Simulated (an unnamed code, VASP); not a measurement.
# One calculation of Sr2V, two programs

INCAR

```
SYSTEM = Sr2V
ALGO = Normal
EDIFF = 1E-6
EDIFFG = -0.04
ENCUT = 600
GGA = PE
IBRION = 2
ISIF = 3
ISMEAR = 0
ISPIN = 2
LASPH = .TRUE.
LCHARG = .FALSE.
LMAXMIX = 4
LORBIT = 11
LREAL = .FALSE.
LWAVE = .FALSE.
MAGMOM = 0 0 2
NELM = 150
NSW = 90
PREC = Accurate
SIGMA = 0.1
```

Contents of KPOINTS:

```
k-points
0
G
  6 6 4
  0 0 0
```

Contents of POSCAR:

```
Sr2V
1.0
    4.1177526900      0.0000000000      0.0000000000
   -2.0588763500      3.5660784400      0.0000000000
    0.0000000000      0.0000000000      4.3885357300
Sr V
2 1
Direct
    0.3333333300      0.6666666700      0.5000000000
    0.6666666700      0.3333333300      0.5000000000
    0.0000000000      0.0000000000      0.0000000000
```

Input for the unnamed code:

```yaml
crystal:
  lattice:
    - [4.11775269, 0.0, 0.0]
    - [-2.05887635, 3.56607844, 0.0]
    - [0.0, 0.0, 4.38853573]
  atoms:
    - { symbol: Sr, position: [0.33333333, 0.66666667, 0.5] }
    - { symbol: Sr, position: [0.66666667, 0.33333333, 0.5] }
    - { symbol: V, position: [0.0, 0.0, 0.0], spin: 2.0 }
basis:
  ecutwfc: 420
kpoints:
  mp_grid: { grid: [6, 6, 4] }
hamiltonian:
  xc: pbe
scf:
  occupations: { method: gaussian, width: 0.1 }
  lower_state_search: "off"
output:
  forces: true
  stress: true
  eigenvalues: true
  populations: true
magnetization:
  spin_polarized: true
relax:
  adjacent_minimum: "off"
  f_tol: 0.04
  max_steps: 70
  cell: { stress_tol: 0.4 }
```

Change from the starting cell: species swapped into the TiB2 type (P6/mmm, No. 191).

Alike in both runs: task relaxation of cell and atoms; functional PBE; k mesh 6 × 6 × 4; occupations gaussian, width 0.1 eV; collinear spin.

|  | VASP | unnamed code |
| --- | --- | --- |
| version | VASP 6.6.1 | unnamed code |
| potentials or method | VASP PAW PBE potentials, release 64 (Sr_sv, V_sv) | scalar-relativistic, plane waves, PAW |
| plane-wave cutoff (eV) | 600 | 420 |
| valence electrons in the cell | 33 | 33 |

VASP gave:

| Item | Value |
| --- | --- |
| gap on the k mesh at the Fermi level, each at its own relaxed structure (eV) | none |
| net moment per atom (μB) | 0.00 |
| size of the moment on the site where the two differ most (μB) | 0.00 |
| relaxed volume (Å³/atom) | 31.84 |
| relaxed length of the cell vector where the two differ most in proportion (Å) | 3.280 |

Question: What did the unnamed code give for the same quantities?

Answer: gap on the k mesh at the Fermi level, each at its own relaxed structure (eV): none; net moment per atom (μB): 1.33; size of the moment on the site where the two differ most (μB): 3.26; relaxed volume (Å³/atom): 35.19; relaxed length of the cell vector where the two differ most in proportion (Å): 3.475.

The net moments are unlike, so the other rows may belong to different states. Site moments also hang on the region over which each program counts them. A gap of «none» marks a metal or a gap that the smearing closes.

Noted on VASP's run: the volume moved by over 15 %.

How long it took:

|  | unnamed code | VASP |
| --- | --- | --- |
| wall time | 58 s | not given |
| run on | 1 thread | 1 core |
| processor | Arm Neoverse V2 | AMD EPYC 9R45 (Zen 5) |
| launch command | `dft run input.yaml --threads 1 --pin off --max-ram 2560MiB --backend cpu --events-out ev --progress --plain --runs-dir out` | `mpirun -np 1 vasp_std > vasp.out` |

Each time is that of a single run on a host shared with other jobs, which can slow it. The unnamed code's time covers its whole relaxation, of 14 steps. The unnamed code was a development build.
